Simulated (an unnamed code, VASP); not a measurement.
One calculation of AlRu, two programs

```
Al Ru
1.0
    -2.97641    0.00000   -2.97641
     0.00000   -2.97641   -2.97641
    -2.97641   -2.97641    0.00000
Al Ru
2 2
Cartesian
  0.0000 0.1000 0.0000
  -2.9764 -3.0764 -2.9764
  -1.4882 -1.4882 -1.4882
  -4.4646 -4.4646 -4.4646
```

Change from the starting cell: mode 10 (344.1 1/cm) frozen in, largest displacement -0.100 Å.

Alike in both runs: task single point; functional PBEsol; k mesh 18 × 18 × 18; occupations gaussian, width 0.15 eV; no spin polarisation.

|  | VASP | unnamed code |
| --- | --- | --- |
| version | VASP 6.6.1 | unnamed code |
| potentials or method | VASP PAW PBE potentials, release 64 (Al, Ru_pv) | scalar-relativistic, plane waves, PAW |
| plane-wave cutoff (eV) | 520 | 420 |
| valence electrons in the cell | 34 | 38 |

The unnamed code gave:

* gap on the k mesh at the Fermi level (eV): none
* pressure (GPa): 0.9
* traceless stress, the component that is largest in VASP (GPa): 0.20
* rms of the force components (eV/Å): 0.493

Q: What did VASP give for the same quantities?

A: gap on the k mesh at the Fermi level (eV): none; pressure (GPa): 1.0; traceless stress, the component that is largest in VASP (GPa): 0.20; rms of the force components (eV/Å): 0.495.

VASP's potentials were made for PBE, not for PBEsol. Atom by atom the forces differ by 0.002 eV/Å (rms over components). A gap of «none» marks a metal or a gap that the smearing closes. VASP's potentials hold 34 valence electrons a cell and the unnamed code's 38, so a difference there can come from the potentials and not from the codes.

Cost of the runs:

|  | VASP | unnamed code |
| --- | --- | --- |
| wall time | not given | 12 s |
| run on | 1 core | 2 threads |
| processor | Intel Xeon 6975P-C (Granite Rapids) | Intel Xeon Platinum 8259CL (Skylake/Cascade Lake) |
| launch command | `mpirun -np 1 vasp_std > vasp.out` | `dft run input.yaml --threads 2 --pin off --max-ram 5120MiB --backend cpu --events-out ev --progress --plain --runs-dir out` |

Each run was timed once on a host shared with other jobs, which can slow it. A time includes anything else that the run computed. The unnamed code was a development build.
